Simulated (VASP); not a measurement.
# Te2Mo in VASP: single point with PBE

Aim: the single point of Te2Mo with PBE.

All numbers are computed with VASP 6.6.1; they aren't measurements. Logs are shortened: lines on timing, memory, paths and dates and some standing lists are left out, and cuts for length are marked.

**1. The cell of the first run**

The typed cell holds 6 atoms: a = 3.473 Å, b = 3.473 Å, c = 13.773 Å, α = 90.00°, β = 90.00°, γ = 120.00°.

**2. Single point, PBE**

INCAR reads:

```
ALGO     = Normal         # electronic algorithm
EDIFF    = 1E-6           # SCF threshold, eV
ENCUT    = 500            # plane-wave cutoff, eV
GGA      = PE             # functional
GGA_COMPAT= False        
ISIF     = 2              # what is computed and relaxed
ISMEAR   = -1             # smearing method
ISYM     = 0            
LASPH    = True           # aspherical terms in the spheres
LCHARG   = True           # write CHGCAR
LELF     = True           # ELF
LREAL    = False          # projectors in reciprocal space
LVHAR    = True         
LWAVE    = False          # write WAVECAR
NBANDS   = 35             # bands
NELM     = 120            # most SCF steps
PREC     = Accurate       # precision mode
SIGMA    = 0.01           # smearing width, eV
```

KPOINTS reads:

```
Automatic mesh
0
Gamma
  3 3 1
  0.25 0.25 0.25
```

POSCAR reads:

```
Te2Mo
1.0
    3.4730397829     -0.0000000010      0.0000000000
   -1.7365198906      3.0077406808      0.0000000000
    0.0000000000      0.0000000000     13.7729284500
Te Mo
4 2
Direct
    0.3341001447      0.6661083860      0.6166629196
    0.6661083860      0.3341001447      0.1166629196
    0.6658998553      0.3338916140      0.3833370804
    0.3338916140      0.6658998553      0.8833370804
    0.3337470880      0.6662529120      0.2500000000
    0.6662529120      0.3337470880      0.7500000000
```

Potentials or basis: VASP PAW PBE potentials, release 64 (Te, Mo_sv).

On the command line:

```console
> cat potpaw_PBE.64/Te/POTCAR potpaw_PBE.64/Mo_sv/POTCAR > POTCAR
> mpirun -np 1 vasp_std > vasp.out
```

OUTCAR:

```text
EDIFF = 1E-6
   ENCUT = 500
   GGA = PE
   ISIF = 2
   ISMEAR = -1
   ISYM = 0
   LASPH = True
   LREAL = False
   NELM = 120
   PREC = Accurate

 ion  position               nearest neighbor table
   1  0.334  0.666  0.617-   6 2.71   6 2.72   6 2.72   4 3.67
   2  0.666  0.334  0.117-   5 2.71   5 2.72   5 2.72   3 3.67
   3  0.666  0.334  0.383-   5 2.71   5 2.72   5 2.72   2 3.67
   4  0.334  0.666  0.883-   6 2.71   6 2.72   6 2.72   1 3.67
   5  0.334  0.666  0.250-   3 2.71   2 2.71   3 2.72   2 2.72   2 2.72   3 2.72
   6  0.666  0.334  0.750-   1 2.71   4 2.71   1 2.72   4 2.72   4 2.72   1 2.72

IMPORTANT INFORMATION: All symmetrisations will be switched off!
NOSYMM: (Re-)initialisation of all symmetry stuff for point group C_1.

----------------------------------------------------------------------------------------

                                     Primitive cell

  volume of cell :     143.8721

  direct lattice vectors                    reciprocal lattice vectors
     3.473039783 -0.000000001  0.000000000     0.287932204  0.166237736  0.000000000
    -1.736519891  3.007740681  0.000000000     0.000000000  0.332475471  0.000000000
     0.000000000  0.000000000 13.772928450     0.000000000  0.000000000  0.072606200

  length of vectors
     3.473039783  3.473039783 13.772928450     0.332475471  0.332475471  0.072606200

  position of ions in fractional coordinates (direct lattice)
     0.334100145  0.666108386  0.616662920
     0.666108386  0.334100145  0.116662920
     0.665899855  0.333891614  0.383337080
     0.333891614  0.665899855  0.883337080
     0.333747088  0.666252912  0.250000000
     0.666252912  0.333747088  0.750000000

  ion indices of the primitive-cell ions
   primitive index   ion index
                 1           1
                 2           2
                 3           3
                 4           4
                 5           5
                 6           6

----------------------------------------------------------------------------------------

 KPOINTS: Automatic mesh

Automatic generation of k-mesh.
 Grid dimensions read from file:
 generate k-points for:    3    3    1

 Generating k-lattice:

  Cartesian coordinates                     Fractional coordinates (reciprocal lattice)
     0.095977401  0.055412579  0.000000000     0.333333333  0.000000000  0.000000000
     0.000000000  0.110825157  0.000000000     0.000000000  0.333333333  0.000000000
[... 61 lines left out ...]
   NSW    =      0    number of steps for IOM
   IBRION =     -1    ionic relax: 0-MD 1-quasi-New 2-CG
   NFREE  =      0    steps in history (QN), initial steepest desc. (CG)
   ISIF   =      2    stress and relaxation
   ISYM   =      0    0-nonsym 1-usesym 2-fastsym
   POTIM  = 0.5000    time-step for ionic-motion
   TEBEG  =    0.0;   TEEND  =   0.0 temperature during run
   PSTRESS=    0.0 pullay stress
   NELECT =      52.0000    total number of electrons
   NUPDOWN=      -1.0000    fix difference up-down
   EMIN   =  10.00;   EMAX   =-10.00  energy-range for DOS
   EFERMI =   0.00;   METHOD = LEGACY
   ISMEAR =    -1;   SIGMA  =   0.01  broadening in eV -4-tet -1-fermi 0-gaus
   EFERMI_NEDOS =   21; number of points for ismear=-14 and -15
   IALGO  =     38    algorithm
   IMIX   =      4    mixing-type and parameters
     AMIX     =   0.40;   BMIX     =  1.00
     AMIX_MAG =   1.60;   BMIX_MAG =  1.00
  volume/ion in A,a.u.               =      23.98       161.82
  Fermi-wavevector in a.u.,A,eV,Ry     =   1.166139  2.203684 18.502305  1.359881
  Thomas-Fermi vector in A             =   2.302656
   LORBIT       =      0    0 simple, 1 ext, 2 COOP (PROOUT), +10 PAW based schemes
   GGA     = PE    functional components
   LHFCALC =     F    Hartree Fock is set to
   AEXX    =    0.0000 exact exchange contribution
   IVDW    =     0    specifies the selected vdW correction
   LEPSILON=     F    determine dielectric tensor
   LRPA    =     F    only Hartree local field effects (RPA)
 non-spin polarized calculation
  energy-cutoff  :      500.00
  volume of cell :      143.87
 maximum number of plane-waves:      3670
 NGX is ok and might be reduce to    28

 number of electron      51.9999996 magnetization

 Free energy of the ion-electron system (eV)
  ---------------------------------------------------
  ext. energy  EPLUGINS =         0.00000000
  ---------------------------------------------------
  free energy    TOTEN  =       -35.81336528 eV

  energy without entropy =      -35.81336528  energy(sigma->0) =      -35.81336528

 E-fermi :   8.8027     XC(G=0): -10.6888

 val. band max:        8.5659640522   @ k =   0.0833   0.0833   0.2500
 cond. band min:       9.4307131865   @ k =  -0.2500  -0.1667  -0.2500
 fundamental gap:      0.8647491343
 Fermi energy:         8.8026927536

 k-point     1 :       0.0833    0.0833    0.2500
  band No.  band energies     occupation
      1     -52.1672      2.00000
      2     -52.1672      2.00000
      3     -26.3289      2.00000
      4     -26.3289      2.00000
      5     -26.2269      2.00000
      6     -26.2269      2.00000
[... 901 lines left out ...]
     34      12.2628      0.00000
     35      15.3797      0.00000

 [... further k-points ...]

------------------------ aborting loop because EDIFF is reached ----------------------------------------

  FORCE on cell =-STRESS in cart. coord.  units (eV):
  Direction    XX          YY          ZZ          XY          YZ          ZX
  --------------------------------------------------------------------------------------
  -------------------------------------------------------------------------------------
  Total        3.9938413      3.9053485      2.8479719     -0.0766351      0.0126632      0.0073150
  in kB       44.4759212     43.4904536     31.7153744     -0.8534178      0.1410187      0.0814607
  external PRESSURE =      39.8939164 kB  Pullay stress =       0.0000000 kB

 VOLUME and BASIS-vectors are now :
 -----------------------------------------------------------------------------
  energy-cutoff  :      500.00
  volume of cell :      143.87
      direct lattice vectors                 reciprocal lattice vectors
     3.473039783 -0.000000001  0.000000000     0.287932204  0.166237736  0.000000000
    -1.736519891  3.007740681  0.000000000     0.000000000  0.332475471  0.000000000
     0.000000000  0.000000000 13.772928450     0.000000000  0.000000000  0.072606200

 POSITION                                       TOTAL-FORCE (eV/Angst)
 -----------------------------------------------------------------------------------
      0.00363      2.00348      8.49325        -0.039747      0.020271     -0.012612
      1.73325      1.00489      1.60679         0.037429     -0.024286     -0.012590
      1.73289      1.00426      5.27967         0.039746     -0.020271      0.012590
      0.00327      2.00285     12.16614        -0.037429      0.024286      0.012613
      0.00216      2.00392      3.44323        -0.075682      0.043695      0.000000
      1.73436      1.00382     10.32970         0.075683     -0.043695     -0.000001
 -----------------------------------------------------------------------------------
    total drift:                                0.000001      0.000000     -0.000001

  FREE ENERGIE OF THE ION-ELECTRON SYSTEM (eV)
  ---------------------------------------------------
  free  energy   TOTEN  =       -35.8133652777 eV

  energy  without entropy=      -35.8133652777  energy(sigma->0) =      -35.81336528
```

OSZICAR:

```text
N       E                     dE             d eps       ncg     rms          rms(c)
DAV:   1     0.392160905208E+03    0.39216E+03   -0.26622E+04  4332   0.130E+03
DAV:   2    -0.153982972024E+02   -0.40756E+03   -0.39438E+03  4584   0.317E+02
DAV:   3    -0.366241541617E+02   -0.21226E+02   -0.20787E+02  4553   0.631E+01
DAV:   4    -0.371105007247E+02   -0.48635E+00   -0.48437E+00  4516   0.952E+00
DAV:   5    -0.371212001298E+02   -0.10699E-01   -0.10698E-01  4562   0.149E+00    0.223E+01
DAV:   6    -0.362955626987E+02    0.82564E+00   -0.54791E+00  4089   0.133E+01    0.914E+00
DAV:   7    -0.362454524785E+02    0.50110E-01   -0.44524E+00  3924   0.106E+01    0.605E+00
DAV:   8    -0.358134757953E+02    0.43198E+00   -0.90472E-01  3918   0.552E+00    0.290E+00
DAV:   9    -0.358220200195E+02   -0.85442E-02   -0.20284E-01  4353   0.205E+00    0.118E+00
DAV:  10    -0.358131175360E+02    0.89025E-02   -0.29885E-02  4011   0.106E+00    0.388E-01
DAV:  11    -0.358135614941E+02   -0.44396E-03   -0.33320E-03  4656   0.275E-01    0.225E-01
DAV:  12    -0.358134188087E+02    0.14269E-03   -0.35113E-04  4244   0.949E-02    0.163E-01
DAV:  13    -0.358133736825E+02    0.45126E-04   -0.88624E-05  4089   0.504E-02    0.913E-02
DAV:  14    -0.358133692073E+02    0.44752E-05   -0.16632E-05  4464   0.192E-02    0.457E-02
DAV:  15    -0.358133679672E+02    0.12401E-05   -0.10605E-06  2328   0.606E-03    0.382E-02
DAV:  16    -0.358133657495E+02    0.22177E-05   -0.24913E-06  3057   0.849E-03    0.172E-02
DAV:  17    -0.358133652777E+02    0.47180E-06   -0.50016E-07  2115   0.387E-03
   1 F= -.35813365E+02 E0= -.35813365E+02  d E =-.250362E-11
```

stdout:

```text
POSCAR found type information on POSCAR TeMo
 POSCAR found :  2 types and       6 ions
 scaLAPACK will be used
 LDA part: xc-table for (Slater+PW92), standard interpolation
 POSCAR, INCAR and KPOINTS ok, starting setup
 FFT: planning ... GRIDC
 FFT: planning ... GRID_SOFT
 FFT: planning ... GRID
 WAVECAR not read
 entering main loop
```

It took 8.8 min on 1 thread of Intel Xeon 8481C, shared host; peak memory 0.39 GiB.

Results:

```
Free energy            : -35.8134 eV
Pressure               : 4.0 GPa
Largest force          : 0.087 eV/Å
Band gap on the k mesh : 0.86 eV (least direct gap 1.26 eV)
```

Forces on the atoms (eV/Å):
```
Te  -0.040  0.020 -0.013
Te   0.037 -0.024 -0.013
Te   0.040 -0.020  0.013
Te  -0.037  0.024  0.013
Mo  -0.076  0.044  0.000
Mo   0.076 -0.044  0.000
```

Stress tensor (GPa, compression positive):
```
 4.45 -0.09  0.01
-0.09  4.35  0.01
 0.01  0.01  3.17
```

Caveat: the cell stands under pressure; spin-orbit coupling is left out, which moves the levels of the heavy elements; a shifted mesh leaves out Γ, where band edges can lie.
